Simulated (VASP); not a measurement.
# BeCrF6 (I4/mmm) in VASP: single point with r2SCAN+U

Aim: the single point of BeCrF6 with r2SCAN+U.

Everything below comes from runs of VASP 6.6.1. Logs are shortened: lines on timing, memory, paths and dates and some standing lists are left out, and cuts for length are marked.

## (1) The cell of the first run

Symmetry: I4/mmm, No. 139, tetragonal system. The conventional cell has a = 5.306 Å, b = 5.306 Å, c = 8.096 Å, α = 90.00°, β = 90.00°, γ = 90.00°. Within 2.3 Å of Be (site symmetry 4/mmm) lie 6 F at 1.75 to 1.83 Å. Within 2.5 Å of Cr (site symmetry 4/mmm) lie 6 F at 1.92 to 2.30 Å. F (site symmetry m2m) has 1 Be at 1.83 Å and 1 Cr at 1.92 Å within 2.4 Å. Within 2.3 Å of F (site symmetry 4mm) lie 1 Be at 1.75 Å and 1 Cr at 2.30 Å.

## (2) Single point, r2SCAN+U

Contents of POSCAR:

```
BeCrF6
1.0
    0.0000000000      5.3059620000      0.0000000000
    5.3059620000      0.0000000000      0.0000000000
    2.6529810000      2.6529810000     -4.0478050000
Be Cr F
1 1 6
Direct
    0.0000000000      0.0000000000      0.0000000000
    0.5000000000      0.5000000000      0.0000000000
    0.2440000000      0.2440000000      0.0000000000
    0.2440000000      0.7560000000      0.0000000000
    0.7560000000      0.7560000000      0.0000000000
    0.7560000000      0.2440000000      0.0000000000
    0.2160000000      0.2160000000      0.5680000000
    0.7840000000      0.7840000000      0.4320000000
```

Contents of INCAR.step1:

```
SYSTEM = BeCrF6
ALGO = Normal ; EDIFF = 1E-4
ENCUT = 520 ; GGA = PE
ISMEAR = 1 ; LASPH = .TRUE.
LCHARG = .FALSE. ; LDAU = .TRUE.
LDAUJ = 0 0 0 ; LDAUL = -1 2 -1
LDAUTYPE = 2 ; LDAUU = 0 5.27 0
LMAXMIX = 4 ; LREAL = .FALSE.
LWAVE = .TRUE. ; NBANDS = 38
NELM = 150 ; PREC = Accurate
SIGMA = 0.0298
```

Contents of INCAR.step2:

```
SYSTEM = BeCrF6
ALGO = Normal ; EDIFF = 1E-6
ENCUT = 520 ; ISIF = 2
ISMEAR = 1 ; ISTART = 1
LASPH = .TRUE. ; LCHARG = .FALSE.
LDAU = .TRUE. ; LDAUJ = 0 0 0
LDAUL = -1 2 -1 ; LDAUPRINT = 1
LDAUTYPE = 2 ; LDAUU = 0 5.27 0
LMAXMIX = 4 ; LMIXTAU = .TRUE.
LREAL = .FALSE. ; LWAVE = .FALSE.
METAGGA = R2SCAN ; NBANDS = 38
NELM = 150 ; PREC = Accurate
SIGMA = 0.0298
```

Contents of KPOINTS:

```
k-points
0
G
  6 6 6
  0 0 0
```

Potentials or basis: VASP PAW PBE potentials, release 64 (Be, Cr_pv, F).

Command:

```
$ cat potpaw_PBE.64/Be/POTCAR potpaw_PBE.64/Cr_pv/POTCAR potpaw_PBE.64/F/POTCAR > POTCAR
$ cp INCAR.step1 INCAR
$ mpirun -np 1 vasp_std > vasp.out
$ cp INCAR.step2 INCAR
$ mpirun -np 1 vasp_std > vasp.out
```

OUTCAR:

```text
SYSTEM = BeCrF6
   EDIFF = 1E-6
   ENCUT = 520
   ISIF = 2
   ISMEAR = 1
   ISTART = 1
   LASPH = .TRUE.
   LREAL = .FALSE.
   METAGGA = R2SCAN
   NELM = 150
   PREC = Accurate

 ion  position               nearest neighbor table
   1  0.000  0.000  0.000-   7 1.75   8 1.75   5 1.83   6 1.83   3 1.83   4 1.83
   2  0.500  0.500  0.000-   3 1.92   4 1.92   5 1.92   6 1.92   7 2.30   8 2.30
   3  0.244  0.244  0.000-   1 1.83   2 1.92
   4  0.244  0.756  0.000-   1 1.83   2 1.92
   5  0.756  0.756  0.000-   1 1.83   2 1.92
   6  0.756  0.244  0.000-   1 1.83   2 1.92
   7  0.216  0.216  0.568-   1 1.75   2 2.30
   8  0.784  0.784  0.432-   1 1.75   2 2.30

  LATTYP: Found a body centered tetragonal cell.
 ALAT       =     5.3059620000
 C/A-ratio  =     1.5257572519

  Lattice vectors:

 A1 = (  -2.6529810000,   2.6529810000,   4.0478050000)
 A2 = (   2.6529810000,  -2.6529810000,   4.0478050000)
 A3 = (   2.6529810000,   2.6529810000,  -4.0478050000)

Analysis of symmetry for initial positions (statically):
=====================================================================
 Subroutine PRICEL returns:
 Original cell was already a primitive cell.

 Routine SETGRP: Setting up the symmetry group for a
 body centered tetragonal supercell.

 Subroutine GETGRP returns: Found 16 space group operations
 (whereof 16 operations were pure point group operations)
 out of a pool of 16 trial point group operations.

The static configuration has the point symmetry D_4h.

Analysis of symmetry for dynamics (positions and initial velocities):
=====================================================================
 Subroutine PRICEL returns:
 Original cell was already a primitive cell.

 Routine SETGRP: Setting up the symmetry group for a
 body centered tetragonal supercell.

 Subroutine GETGRP returns: Found 16 space group operations
 (whereof 16 operations were pure point group operations)
 out of a pool of 16 trial point group operations.

The dynamic configuration has the point symmetry D_4h.

 Subroutine INISYM returns: Found 16 space group operations
 (whereof 16 operations are pure point group operations),
 and found     1 'primitive' translations

----------------------------------------------------------------------------------------

                                     Primitive cell

  volume of cell :     113.9588

  direct lattice vectors                    reciprocal lattice vectors
     0.000000000  5.305962000  0.000000000     0.000000000  0.188467237  0.123523737
     5.305962000  0.000000000  0.000000000     0.188467237  0.000000000  0.123523737
     2.652981000  2.652981000 -4.047805000     0.000000000  0.000000000 -0.247047474

  length of vectors
     5.305962000  5.305962000  5.519179440     0.225339773  0.225339773  0.247047474

  position of ions in fractional coordinates (direct lattice)
     0.000000000  0.000000000  0.000000000
     0.500000000  0.500000000  0.000000000
     0.244000000  0.244000000  0.000000000
     0.244000000  0.756000000  0.000000000
     0.756000000  0.756000000  0.000000000
     0.756000000  0.244000000  0.000000000
     0.216000000  0.216000000  0.568000000
     0.784000000  0.784000000  0.432000000

  ion indices of the primitive-cell ions
   primitive index   ion index
                 1           1
                 2           2
                 3           3
                 4           4
                 5           5
                 6           6
                 7           7
                 8           8

----------------------------------------------------------------------------------------

 KPOINTS: k-points

Automatic generation of k-mesh.
 Grid dimensions read from file:
 generate k-points for:    6    6    6

 Generating k-lattice:

  Cartesian coordinates                     Fractional coordinates (reciprocal lattice)
     0.000000000  0.031411206  0.020587289     0.166666667  0.000000000  0.000000000
     0.031411206  0.000000000  0.020587289     0.000000000  0.166666667  0.000000000
     0.000000000  0.000000000 -0.041174579     0.000000000  0.000000000  0.166666667

  Length of vectors
     0.037556629  0.037556629  0.041174579

  Shift w.r.t. Gamma in fractional coordinates (k-lattice)
     0.000000000  0.000000000  0.000000000

 Subroutine IBZKPT returns following result:
 ===========================================

 Found     30 irreducible k-points:

 Following reciprocal coordinates:
            Coordinates               Weight
  0.000000  0.000000  0.000000      1.000000
  0.166667  0.000000  0.000000      8.000000
  0.333333  0.000000 -0.000000      8.000000
  0.500000  0.000000  0.000000      4.000000
  0.166667  0.166667  0.000000      8.000000
  0.333333  0.166667 -0.000000     16.000000
[... 16 lines left out ...]
 -0.333333 -0.333333  0.166667      4.000000
 -0.166667 -0.333333  0.166667     16.000000
 [... further k-points ...]
   k-points           NKPTS =     30   k-points in BZ     NKDIM =     30   number of bands    NBANDS=     38
   number of dos      NEDOS =    301   number of ions     NIONS =      8
   total plane-waves  NPLWV =  67200
   dimension x,y,z NGX =    40 NGY =   40 NGZ =   42
   dimension x,y,z NGXF=    80 NGYF=   80 NGZF=   84
   ions per type =               1   1   6
   NGX,Y,Z   is equivalent  to a cutoff of  12.53, 12.53, 12.65 a.u.
   NGXF,Y,Z  is equivalent  to a cutoff of  25.07, 25.07, 25.30 a.u.
 SYSTEM =  BeCrF6
   PREC   = accura    normal or accurate (medium, high low for compatibility)
   ISTART =      1    job   : 0-new  1-cont  2-samecut
   ICHARG =      0    charge: 1-file 2-atom 10-const
   ISPIN  =      1    spin polarized calculation?
   LNONCOLLINEAR =      F non collinear calculations
   LSORBIT =      F    spin-orbit coupling
   LASPH  =      T    aspherical Exc in radial PAW
   ENCUT  =  520.0 eV  38.22 Ry    6.18 a.u.   9.87  9.87 10.26*2*pi/ulx,y,z
   NELM   =    150;   NELMIN=  2; NELMDL=  0     # of ELM steps
   EDIFF  = 0.1E-05   stopping-criterion for ELM
   LREAL  =      F    real-space projection
   EDIFFG = 0.1E-04   stopping-criterion for IOM
   NSW    =      0    number of steps for IOM
   IBRION =     -1    ionic relax: 0-MD 1-quasi-New 2-CG
   NFREE  =      0    steps in history (QN), initial steepest desc. (CG)
   ISIF   =      2    stress and relaxation
   ISYM   =      2    0-nonsym 1-usesym 2-fastsym
   POTIM  = 0.5000    time-step for ionic-motion
   TEBEG  =    0.0;   TEEND  =   0.0 temperature during run
   PSTRESS=    0.0 pullay stress
   NELECT =      56.0000    total number of electrons
   NUPDOWN=      -1.0000    fix difference up-down
   EMIN   =  10.00;   EMAX   =-10.00  energy-range for DOS
   EFERMI =   0.00;   METHOD = LEGACY
   ISMEAR =     1;   SIGMA  =   0.03  broadening in eV -4-tet -1-fermi 0-gaus
   EFERMI_NEDOS =   21; number of points for ismear=-14 and -15
   IALGO  =     38    algorithm
   IMIX   =      4    mixing-type and parameters
     AMIX     =   0.40;   BMIX     =  1.00
     AMIX_MAG =   1.60;   BMIX_MAG =  1.00
  volume/ion in A,a.u.               =      14.24        96.13
  Fermi-wavevector in a.u.,A,eV,Ry     =   1.291878  2.441296 22.707432  1.668949
  Thomas-Fermi vector in A             =   2.423621
   LORBIT       =      0    0 simple, 1 ext, 2 COOP (PROOUT), +10 PAW based schemes
 LDA+U is selected, type is set to LDAUTYPE =  2
   angular momentum for each species LDAUL =    -1    2   -1
   U (eV)           for each species LDAUU =   0.0  5.3  0.0
   J (eV)           for each species LDAUJ =   0.0  0.0  0.0
   METAGGA = R2SCAN    functional components
   LHFCALC =     F    Hartree Fock is set to
   AEXX    =    0.0000 exact exchange contribution
   IVDW    =     0    specifies the selected vdW correction
   LEPSILON=     F    determine dielectric tensor
   LRPA    =     F    only Hartree local field effects (RPA)
 non-spin polarized calculation
 Methfessel and Paxton  Order N= 1 SIGMA  =   0.03
  energy-cutoff  :      520.00
  volume of cell :      113.96
 maximum number of plane-waves:      3086
   NGX = 19   NGY = 19   NGZ = 21

atom =   2  type =  2  l = 2

 onsite density matrix

spin component  1

  0.2716  0.0000  0.0000  0.0000  0.0000
  0.0000  0.6582  0.0000  0.0000 -0.0000
  0.0000  0.0000  0.1155  0.0000  0.0000
  0.0000  0.0000  0.0000  0.6582 -0.0000
  0.0000 -0.0000  0.0000 -0.0000  0.1022

spin component  2

  0.2716  0.0000  0.0000  0.0000  0.0000
  0.0000  0.6582  0.0000  0.0000 -0.0000
  0.0000  0.0000  0.1155  0.0000  0.0000
  0.0000  0.0000  0.0000  0.6582 -0.0000
  0.0000 -0.0000  0.0000 -0.0000  0.1022

 occupancies and eigenvectors

  o =  0.1022  v =  0.0000 -0.0000 -0.0000 -0.0000  1.0000  0.0000  0.0000  0.0000  0.0000  0.0000      0.0000  0.0000  0.0000  0.0000  0.0000  0.0000  0.0000  0.0000  0.0000  0.0000
  o =  0.1022  v =  0.0000  0.0000  0.0000  0.0000  0.0000  0.0000 -0.0000 -0.0000 -0.0000  1.0000      0.0000  0.0000  0.0000  0.0000  0.0000  0.0000  0.0000  0.0000  0.0000  0.0000
  o =  0.1155  v =  0.0000 -0.0000  1.0000  0.0000  0.0000  0.0000  0.0000  0.0000  0.0000  0.0000      0.0000  0.0000  0.0000  0.0000  0.0000  0.0000  0.0000  0.0000  0.0000  0.0000
  o =  0.1155  v =  0.0000  0.0000  0.0000  0.0000  0.0000  0.0000 -0.0000  1.0000  0.0000  0.0000      0.0000  0.0000  0.0000  0.0000  0.0000  0.0000  0.0000  0.0000  0.0000  0.0000
  o =  0.2716  v =  1.0000  0.0000  0.0000  0.0000  0.0000  0.0000  0.0000  0.0000  0.0000  0.0000      0.0000  0.0000  0.0000  0.0000  0.0000  0.0000  0.0000  0.0000  0.0000  0.0000
  o =  0.2716  v =  0.0000  0.0000  0.0000  0.0000  0.0000  1.0000  0.0000  0.0000  0.0000  0.0000      0.0000  0.0000  0.0000  0.0000  0.0000  0.0000  0.0000  0.0000  0.0000  0.0000
  o =  0.6582  v =  0.0000  0.0000  0.0000  0.0000  0.0000  0.0000  0.6417  0.0000 -0.7669 -0.0000      0.0000  0.0000  0.0000  0.0000  0.0000  0.0000  0.0000  0.0000  0.0000  0.0000
  o =  0.6582  v =  0.0000  0.6417  0.0000 -0.7669 -0.0000  0.0000  0.0000  0.0000  0.0000  0.0000      0.0000  0.0000  0.0000  0.0000  0.0000  0.0000  0.0000  0.0000  0.0000  0.0000
  o =  0.6582  v =  0.0000  0.0000  0.0000  0.0000  0.0000  0.0000 -0.7669 -0.0000 -0.6417 -0.0000      0.0000  0.0000  0.0000  0.0000  0.0000  0.0000  0.0000  0.0000  0.0000  0.0000
  o =  0.6582  v =  0.0000 -0.7669 -0.0000 -0.6417 -0.0000  0.0000  0.0000  0.0000  0.0000  0.0000      0.0000  0.0000  0.0000  0.0000  0.0000  0.0000  0.0000  0.0000  0.0000  0.0000

 number of electron      56.0000007 magnetization

 Free energy of the ion-electron system (eV)
  ---------------------------------------------------
  ext. energy  EPLUGINS =         0.00000000
  ---------------------------------------------------
  free energy    TOTEN  =       -51.76407496 eV

  energy without entropy =      -51.76454861  energy(sigma->0) =      -51.76423284

 E-fermi :  -2.9342     XC(G=0):  -8.7494

 val. band max:       -2.9458596221   @ k =   0.5000   0.0000   0.0000
 cond. band min:      -2.9301820252   @ k =   0.5000   0.0000   0.1667
 fundamental gap:      0.0156775969
 Fermi energy:        -2.9341942192

 k-point     1 :       0.0000    0.0000    0.0000
  band No.  band energies     occupation
      1     -48.8814      2.00000
      2     -48.8814      2.00000
      3     -47.8100      2.00000
      4     -26.0586      2.00000
      5     -25.5090      2.00000
      6     -25.5090      2.00000
[... 30 lines left out ...]
     37      10.3057      0.00000
     38      10.4988      0.00000
[... 941 lines left out ...]
     37       9.8866      0.00000
     38      11.5062      0.00000

 [... further k-points ...]

------------------------ aborting loop because EDIFF is reached ----------------------------------------

  FORCE on cell =-STRESS in cart. coord.  units (eV):
  Direction    XX          YY          ZZ          XY          YZ          ZX
  --------------------------------------------------------------------------------------
  -------------------------------------------------------------------------------------
  Total       -9.1634875     -9.1634875    -14.4022246      0.0000000      0.0000000      0.0000000
  in kB     -128.8319320   -128.8319320   -202.4847453      0.0000000      0.0000000      0.0000000
  external PRESSURE =    -153.3828698 kB  Pullay stress =       0.0000000 kB

 VOLUME and BASIS-vectors are now :
 -----------------------------------------------------------------------------
  energy-cutoff  :      520.00
  volume of cell :      113.96
      direct lattice vectors                 reciprocal lattice vectors
     0.000000000  5.305962000  0.000000000     0.000000000  0.188467237  0.123523737
     5.305962000  0.000000000  0.000000000     0.188467237  0.000000000  0.123523737
     2.652981000  2.652981000 -4.047805000     0.000000000  0.000000000 -0.247047474

 POSITION                                       TOTAL-FORCE (eV/Angst)
 -----------------------------------------------------------------------------------
      0.00000      0.00000      0.00000        -0.000000      0.000000      0.000000
      2.65298      2.65298      0.00000        -0.000000      0.000000      0.000000
      1.29465      1.29465      0.00000         0.968240      0.968240      0.000000
      4.01131      1.29465      0.00000        -0.968240      0.968240      0.000000
      4.01131      4.01131      0.00000        -0.968240     -0.968240      0.000000
      1.29465      4.01131      0.00000         0.968240     -0.968240     -0.000000
      2.65298      2.65298     -2.29915         0.000000      0.000000      0.796248
      5.30596      5.30596     -1.74865        -0.000000     -0.000000     -0.796248
 -----------------------------------------------------------------------------------
    total drift:                                0.000000      0.000000     -0.000000

  FREE ENERGIE OF THE ION-ELECTRON SYSTEM (eV)
  ---------------------------------------------------
  free  energy   TOTEN  =       -51.7640749568 eV

  energy  without entropy=      -51.7645486131  energy(sigma->0) =      -51.76423284
```

Run time: 8.7 min. Hardware: 1 thread of Intel Xeon 8481C, shared host; peak memory 0.34 GiB.

Results:

| Quantity | Value |
| --- | --- |
| Free energy | -51.7641 eV |
| Pressure | -15.3 GPa |
| Largest force | 1.369 eV/Å |
| Band gap on the k mesh | zero (bands 28 and 29 overlap by 0.37 eV) |

Forces in eV/Å, atoms in the order of the input:
```
Be   0.000  0.000  0.000
Cr   0.000  0.000  0.000
F    0.968  0.968  0.000
F   -0.968  0.968  0.000
F   -0.968 -0.968  0.000
F    0.968 -0.968  0.000
F    0.000  0.000  0.796
F    0.000  0.000 -0.796
```

Eigenvalues of the final occupation matrices:
```
    site  spin  trace               eigenvalues
site 2 d     1   1.81  0.10 0.12 0.27 0.66 0.66
site 2 d     2   1.81  0.10 0.12 0.27 0.66 0.66
```

Caveat: the stress differs along the axes, from -20 to -13 GPa; the PAW data sets were made with another functional, which shifts forces and pressure a little; the run has no spin polarisation; U without spin polarisation on a metal has little footing. Spin polarisation is off, so any magnetic state and its effect on volume and gap are missing.
